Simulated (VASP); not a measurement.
# CoSn (P1) in VASP: single point with PBEsol

Aim: the single point of CoSn with PBEsol.

Program: VASP 6.6.1. These are calculated values, not measurements. Logs are shortened: lines on timing, memory, paths and dates and some standing lists are left out, and cuts for length are marked.

## Step 1: The cell of the first run

The typed cell holds 6 atoms: a = 5.217 Å, b = 5.218 Å, c = 4.171 Å, α = 90.01°, β = 90.00°, γ = 119.98°.

## Step 2: Single point, PBEsol

INCAR

```
SYSTEM = CoSn
PREC = Accurate
ENCUT = 520
EDIFF = 1E-6
ISMEAR = 0
SIGMA = 0.15
LREAL = .False.
LASPH = .True.
NELM = 80
ALGO = Fast
ISIF = 2
LWAVE = .False.
LCHARG = .False.
GGA = PS
NBANDS = 44
```

KPOINTS

```
Automatic mesh
0
Gamma
  6 6 8
  0 0 0
```

POSCAR

```
CoSn
1.0
    5.2167719716      0.0006616226      0.0000528875
   -2.6078173995      4.5195587723     -0.0003662305
    0.0000667313     -0.0001555280      4.1712111837
Co Sn
3 3
Direct
    0.0000000239      0.4999187371      0.0000211350
    0.5000759672      0.5000773868     -0.0000099723
    0.4999217702      0.0000012719      0.0000011525
    0.6666777158      0.3332914041      0.5000071751
    0.3333297572      0.6667128347      0.5000088089
   -0.0000052345     -0.0000016346     -0.0000282992
```

Potentials or basis: VASP PAW PBE potentials, release 64 (Co, Sn_d).

Launch:

```console
$ cat potpaw_PBE.64/Co/POTCAR potpaw_PBE.64/Sn_d/POTCAR > POTCAR
$ mpirun -np 1 vasp_std > vasp.out
```

OUTCAR:

```text
SYSTEM = CoSn
   PREC = Accurate
   ENCUT = 520
   EDIFF = 1E-6
   ISMEAR = 0
   LREAL = .False.
   LASPH = .True.
   NELM = 80
   ISIF = 2
   GGA = PS

 ion  position               nearest neighbor table
   1  0.000  0.500  0.000-   5 2.57   4 2.57   4 2.57   5 2.57   2 2.61   2 2.61   6 2.61   6 2.61
                             3 2.61   3 2.61
   2  0.500  0.500  1.000-   4 2.57   5 2.57   5 2.57   4 2.57   1 2.61   1 2.61   3 2.61   3 2.61
                             6 2.61   6 2.61
   3  0.500  0.000  0.000-   5 2.57   4 2.57   4 2.57   5 2.57   6 2.61   6 2.61   2 2.61   2 2.61
                             1 2.61   1 2.61
   4  0.667  0.333  0.500-   2 2.57   1 2.57   3 2.57   1 2.57   2 2.57   3 2.57   5 3.01   5 3.01
                             5 3.01   6 3.66   6 3.66   6 3.66   6 3.66   6 3.66   6 3.67
   5  0.333  0.667  0.500-   2 2.57   1 2.57   3 2.57   2 2.57   1 2.57   3 2.57   4 3.01   4 3.01
                             4 3.01   6 3.66   6 3.66   6 3.66   6 3.66   6 3.66   6 3.66
   6  1.000  1.000  1.000-   3 2.61   1 2.61   3 2.61   2 2.61   1 2.61   2 2.61   5 3.66   4 3.66
                             4 3.66   5 3.66   5 3.66   4 3.66   4 3.66   5 3.66   4 3.66   5 3.66

  LATTYP: Found a triclinic cell.
 ALAT       =     5.2179615962
 B/A-ratio  =     0.9997720216
 C/A-ratio  =     0.7993947656
 COS(alpha) =     0.0000261313
 COS(beta)  =     0.0001104774
 COS(gamma) =     0.4996671854

  Lattice vectors:

 A1 = (   2.6078173995,  -4.5195587723,   0.0003662305)
 A2 = (   5.2167719716,   0.0006616226,   0.0000528875)
 A3 = (   0.0000667313,  -0.0001555280,   4.1712111837)

Analysis of symmetry for initial positions (statically):
=====================================================================
 Subroutine PRICEL returns:
 Original cell was already a primitive cell.

 Routine SETGRP: Setting up the symmetry group for a
 triclinic supercell.

 Subroutine GETGRP returns: Found  1 space group operations
 (whereof  1 operations were pure point group operations)
 out of a pool of  2 trial point group operations.

The static configuration has the point symmetry C_1 .

Analysis of symmetry for dynamics (positions and initial velocities):
=====================================================================
 Subroutine PRICEL returns:
 Original cell was already a primitive cell.

 Routine SETGRP: Setting up the symmetry group for a
 triclinic supercell.

 Subroutine GETGRP returns: Found  1 space group operations
 (whereof  1 operations were pure point group operations)
 out of a pool of  2 trial point group operations.

The dynamic configuration has the point symmetry C_1 .

 Subroutine INISYM returns: Found  1 space group operations
 (whereof  1 operations are pure point group operations),
 and found     1 'primitive' translations

----------------------------------------------------------------------------------------

                                     Primitive cell

  volume of cell :      98.3540

  direct lattice vectors                    reciprocal lattice vectors
     5.216771972  0.000661623  0.000052887     0.191675395  0.110598059  0.000001057
    -2.607817400  4.519558772 -0.000366231    -0.000028060  0.221244347  0.000008250
     0.000066731 -0.000155528  4.171211184    -0.000002433  0.000018023  0.239738522

  length of vectors
     5.216772014  5.217961596  4.171211187     0.221294798  0.221244349  0.239738522

  position of ions in fractional coordinates (direct lattice)
     0.000000024  0.499918737  0.000021135
     0.500075967  0.500077387  0.999990028
     0.499921770  0.000001272  0.000001152
     0.666677716  0.333291404  0.500007175
     0.333329757  0.666712835  0.500008809
     0.999994765  0.999998365  0.999971701

  ion indices of the primitive-cell ions
   primitive index   ion index
                 1           1
                 2           2
                 3           3
                 4           4
                 5           5
                 6           6

----------------------------------------------------------------------------------------

 KPOINTS: Automatic mesh

Automatic generation of k-mesh.
 Grid dimensions read from file:
 generate k-points for:    6    6    8

 Generating k-lattice:

  Cartesian coordinates                     Fractional coordinates (reciprocal lattice)
     0.031945899  0.018433010  0.000000176     0.166666667  0.000000000 -0.000000000
    -0.000004677  0.036874058  0.000001375    -0.000000000  0.166666667  0.000000000
    -0.000000304  0.000002253  0.029967315    -0.000000000  0.000000000  0.125000000

  Length of vectors
     0.036882466  0.036874058  0.029967315

  Shift w.r.t. Gamma in fractional coordinates (k-lattice)
     0.000000000  0.000000000  0.000000000

 Subroutine IBZKPT returns following result:
 ===========================================

 Found    148 irreducible k-points:

 Following reciprocal coordinates:
            Coordinates               Weight
  0.000000  0.000000  0.000000      1.000000
  0.166667  0.000000  0.000000      2.000000
  0.333333  0.000000 -0.000000      2.000000
  0.500000  0.000000  0.000000      1.000000
 -0.000000  0.166667 -0.000000      2.000000
  0.166667  0.166667  0.000000      2.000000
[... 16 lines left out ...]
  0.333333  0.000000  0.125000      2.000000
  0.500000  0.000000  0.125000      2.000000
 [... further k-points ...]
   k-points           NKPTS =    148   k-points in BZ     NKDIM =    148   number of bands    NBANDS=     44
   number of dos      NEDOS =    301   number of ions     NIONS =      6
   total plane-waves  NPLWV =  51200
   dimension x,y,z NGX =    40 NGY =   40 NGZ =   32
   dimension x,y,z NGXF=    80 NGYF=   80 NGZF=   64
   ions per type =               3   3
   NGX,Y,Z   is equivalent  to a cutoff of  12.75, 12.74, 12.75 a.u.
   NGXF,Y,Z  is equivalent  to a cutoff of  25.49, 25.49, 25.51 a.u.
 SYSTEM =  CoSn
   PREC   = accura    normal or accurate (medium, high low for compatibility)
   ISTART =      0    job   : 0-new  1-cont  2-samecut
   ICHARG =      2    charge: 1-file 2-atom 10-const
   ISPIN  =      1    spin polarized calculation?
   LNONCOLLINEAR =      F non collinear calculations
   LSORBIT =      F    spin-orbit coupling
   LASPH  =      T    aspherical Exc in radial PAW
   ENCUT  =  520.0 eV  38.22 Ry    6.18 a.u.   9.70  9.70  7.76*2*pi/ulx,y,z
   NELM   =     80;   NELMIN=  2; NELMDL= -5     # of ELM steps
   EDIFF  = 0.1E-05   stopping-criterion for ELM
   LREAL  =      F    real-space projection
[... 7 lines left out ...]
   TEBEG  =    0.0;   TEEND  =   0.0 temperature during run
   PSTRESS=    0.0 pullay stress
   NELECT =      69.0000    total number of electrons
   NUPDOWN=      -1.0000    fix difference up-down
   EMIN   =  10.00;   EMAX   =-10.00  energy-range for DOS
   EFERMI =   0.00;   METHOD = LEGACY
   ISMEAR =     0;   SIGMA  =   0.15  broadening in eV -4-tet -1-fermi 0-gaus
   EFERMI_NEDOS =   21; number of points for ismear=-14 and -15
   IALGO  =     68    algorithm
   IMIX   =      4    mixing-type and parameters
     AMIX     =   0.40;   BMIX     =  1.00
     AMIX_MAG =   1.60;   BMIX_MAG =  1.00
  volume/ion in A,a.u.               =      16.39       110.62
  Fermi-wavevector in a.u.,A,eV,Ry     =   1.454657  2.748903 28.790292  2.116027
  Thomas-Fermi vector in A             =   2.571782
   LORBIT       =      0    0 simple, 1 ext, 2 COOP (PROOUT), +10 PAW based schemes
   GGA     = PS    functional components
   LHFCALC =     F    Hartree Fock is set to
   AEXX    =    0.0000 exact exchange contribution
   IVDW    =     0    specifies the selected vdW correction
   LEPSILON=     F    determine dielectric tensor
   LRPA    =     F    only Hartree local field effects (RPA)
 non-spin polarized calculation
 RMM-DIIS sequential band-by-band and
 Gauss-broadening in eV      SIGMA  =   0.15
  energy-cutoff  :      520.00
  volume of cell :       98.35
 maximum number of plane-waves:      2668
   NGX = 19   NGY = 19   NGZ = 15

 number of electron      68.9999994 magnetization

 Free energy of the ion-electron system (eV)
  ---------------------------------------------------
  ext. energy  EPLUGINS =         0.00000000
  ---------------------------------------------------
  free energy    TOTEN  =       -36.99015551 eV

  energy without entropy =      -36.95616734  energy(sigma->0) =      -36.97316143

 E-fermi :  10.1960     XC(G=0): -12.0957

 val. band max:       10.1672307434   @ k =   0.3333  -0.3333   0.1250
 cond. band min:      10.2289385448   @ k =  -0.0000   0.5000   0.2500
 fundamental gap:      0.0617078014
 Fermi energy:        10.1960111106

 k-point     1 :       0.0000    0.0000    0.0000
  band No.  band energies     occupation
      1     -11.1988      2.00000
      2     -11.0865      2.00000
      3     -11.0860      2.00000
      4     -11.0841      2.00000
      5     -11.0840      2.00000
      6     -10.9985      2.00000
[... 36 lines left out ...]
     43      16.3271      0.00000
     44      16.9007      0.00000

 k-point     2 :       0.1667    0.0000    0.0000
  band No.  band energies     occupation
      1     -11.1960      2.00000
      2     -11.1090      2.00000
      3     -11.1010      2.00000
      4     -11.0882      2.00000
      5     -11.0847      2.00000
      6     -11.0129      2.00000
[... 36 lines left out ...]
     43      15.3940      0.00000
     44      15.9871      0.00000

 k-point     3 :       0.3333    0.0000   -0.0000
  band No.  band energies     occupation
      1     -11.1911      2.00000
      2     -11.1419      2.00000
      3     -11.1289      2.00000
      4     -11.0956      2.00000
      5     -11.0804      2.00000
      6     -11.0178      2.00000
[... 36 lines left out ...]
     43      15.0475      0.00000
     44      15.6901      0.00000

 k-point     4 :       0.5000    0.0000    0.0000
  band No.  band energies     occupation
      1     -11.1892      2.00000
      2     -11.1551      2.00000
      3     -11.1411      2.00000
      4     -11.0989      2.00000
      5     -11.0753      2.00000
      6     -11.0173      2.00000
[... 882 lines left out ...]
     43      15.2267      0.00000
     44      16.7821      0.00000

 k-point    23 :       0.3333    0.0000    0.1250
  band No.  band energies     occupation
      1     -11.1885      2.00000
      2     -11.1444      2.00000
      3     -11.1301      2.00000
      4     -11.0911      2.00000
      5     -11.0791      2.00000
      6     -11.0155      2.00000
[... 36 lines left out ...]
     43      15.1255      0.00000
     44      16.8337      0.00000

 k-point    24 :       0.5000    0.0000    0.1250
  band No.  band energies     occupation
      1     -11.1867      2.00000
      2     -11.1574      2.00000
      3     -11.1406      2.00000
      4     -11.0942      2.00000
      5     -11.0760      2.00000
      6     -11.0155      2.00000
[... 36 lines left out ...]
     43      15.1662      0.00000
     44      16.2879      0.00000

 [... further k-points ...]

------------------------ aborting loop because EDIFF is reached ----------------------------------------

  FORCE on cell =-STRESS in cart. coord.  units (eV):
  Direction    XX          YY          ZZ          XY          YZ          ZX
  --------------------------------------------------------------------------------------
  -------------------------------------------------------------------------------------
  Total        0.0109235     -0.0293236     -0.0662200     -0.0107652      0.0054007     -0.0012525
  in kB        0.1779426     -0.4776785     -1.0787183     -0.1753640      0.0879769     -0.0204036
  external PRESSURE =      -0.4594847 kB  Pullay stress =       0.0000000 kB

 VOLUME and BASIS-vectors are now :
 -----------------------------------------------------------------------------
  energy-cutoff  :      520.00
  volume of cell :       98.35
      direct lattice vectors                 reciprocal lattice vectors
     5.216771972  0.000661623  0.000052887     0.191675395  0.110598059  0.000001057
    -2.607817400  4.519558772 -0.000366231    -0.000028060  0.221244347  0.000008250
     0.000066731 -0.000155528  4.171211184    -0.000002433  0.000018023  0.239738522

 POSITION                                       TOTAL-FORCE (eV/Angst)
 -----------------------------------------------------------------------------------
     -1.30370      2.25941     -0.00009        -0.000309      0.000652     -0.000375
      1.30474      2.26030      4.17101        -0.000165     -0.000525      0.000448
      2.60797      0.00034      0.00003         0.000441     -0.000046      0.000153
      2.60878      1.50669      2.08555        -0.000472     -0.000326     -0.000342
      0.00027      3.01339      2.08542         0.000275      0.000269     -0.000447
      2.60900      4.52006      4.17078         0.000230     -0.000024      0.000563
 -----------------------------------------------------------------------------------
    total drift:                               -0.000001     -0.000002     -0.000009

  FREE ENERGIE OF THE ION-ELECTRON SYSTEM (eV)
  ---------------------------------------------------
  free  energy   TOTEN  =       -36.9901555147 eV

  energy  without entropy=      -36.9561673369  energy(sigma->0) =      -36.97316143
```

It took 21 min on 1 thread of Intel Xeon 8481C, shared host; peak memory 0.59 GiB.

What came out:

- Free energy: -36.9902 eV
- Pressure: 0.0 GPa
- Band gap on the k mesh: zero (an odd number of electrons rules out a gap without spin polarisation)

Stress tensor (GPa, compression positive):
```
 0.02 -0.02  0.00
-0.02 -0.05  0.01
 0.00  0.01 -0.11
```

Levels at points of the mesh, in eV from the Fermi level:
| k point | band 31 | band 32 | band 33 | band 34 | band 35 | band 36 | band 37 | band 38 |
| --- | --- | --- | --- | --- | --- | --- | --- | --- |
| (0.00, 0.00, 0.00) | -0.46 | -0.46 | -0.42 | -0.42 | 0.51 | 0.68 | 1.42 | 1.42 |
| (0.50, 0.00, 0.00) | -0.67 | -0.45 | -0.43 | 0.74 | 1.04 | 1.76 | 1.85 | 2.65 |
| (0.00, 0.50, 0.00) | -0.67 | -0.45 | -0.43 | 0.74 | 1.04 | 1.76 | 1.85 | 2.65 |
| (0.50, 0.50, 0.00) | -0.67 | -0.45 | -0.43 | 0.73 | 1.04 | 1.76 | 1.85 | 2.65 |
| (0.00, 0.00, 0.50) | -0.98 | -0.52 | -0.51 | -0.51 | -0.41 | -0.41 | -0.19 | 0.51 |
| (0.50, 0.00, 0.50) | -0.99 | -0.71 | -0.51 | -0.44 | -0.43 | -0.13 | 0.43 | 1.30 |
| (0.00, 0.50, 0.50) | -0.99 | -0.71 | -0.51 | -0.45 | -0.43 | -0.13 | 0.43 | 1.30 |
| (0.50, 0.50, 0.50) | -0.99 | -0.71 | -0.51 | -0.44 | -0.43 | -0.13 | 0.43 | 1.30 |

Caveat: the PAW data sets were made with another functional, which shifts forces and pressure a little; spin-orbit coupling is left out, which moves the levels of the heavy elements; the run has no spin polarisation. Spin polarisation is off, so any magnetic state and its effect on volume and gap are missing.

The gap in the log of VASP goes by the Fermi energy; the results here count the filled bands.